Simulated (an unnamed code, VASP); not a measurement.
# Two plane-wave programs on Si5C

```
Si C
1.0
     4.52791    0.00000    0.00000
    -2.26396    3.92129    0.00000
     0.00000    0.00000    4.33429
Si C
5 1
Cartesian
  3.0647 0.0000 0.0000
  0.7316 1.2672 0.0000
  -1.5323 2.6541 0.0000
  2.2640 1.3071 2.1671
  0.0000 2.6142 2.1671
  0.0000 0.0000 2.1671
```

Alike in both runs: task relaxation of cell and atoms; functional PBE; k mesh 12 × 12 × 10; occupations gaussian, width 0.1 eV; no spin polarisation.

```csv
,VASP,unnamed code
version,VASP 6.6.1,unnamed code
potentials or method,"VASP PAW PBE potentials, release 64 (Si, C)","scalar-relativistic, plane waves, PAW"
plane-wave cutoff (eV),600,420
valence electrons in the cell,24,24
```

The unnamed code gave:

| Property | Result |
| --- | --- |
| gap on the k mesh at the Fermi level, each at its own relaxed structure (eV) | none |
| relaxed volume (Å³/atom) | 12.90 |
| relaxed length of the cell vector where the two differ most in proportion (Å) | 4.524 |

Problem. What did VASP give for the same quantities?

Solution. gap on the k mesh at the Fermi level, each at its own relaxed structure (eV): none; relaxed volume (Å³/atom): 12.90; relaxed length of the cell vector where the two differ most in proportion (Å): 4.523.

A gap of «none» marks a metal or a gap that the smearing closes.

Time and hardware:

|  | VASP | unnamed code |
| --- | --- | --- |
| wall time | not given | 6.9 min |
| run on | 1 core | 1 thread |
| processor | Intel Xeon 6975P-C (Granite Rapids) | Intel Xeon at 2.5 GHz (Skylake/Cascade Lake) |
| launch command | `mpirun -np 1 vasp_std > vasp.out` | `dft run input.yaml --threads 1 --pin off --max-ram 2560MiB --backend cpu --events-out ev --progress --plain --runs-dir out` |

Each run was timed once on a shared host, so it is rough. The unnamed code's time covers its whole relaxation, of 13 steps. The unnamed code was a development build. These times show the scale of the cost.
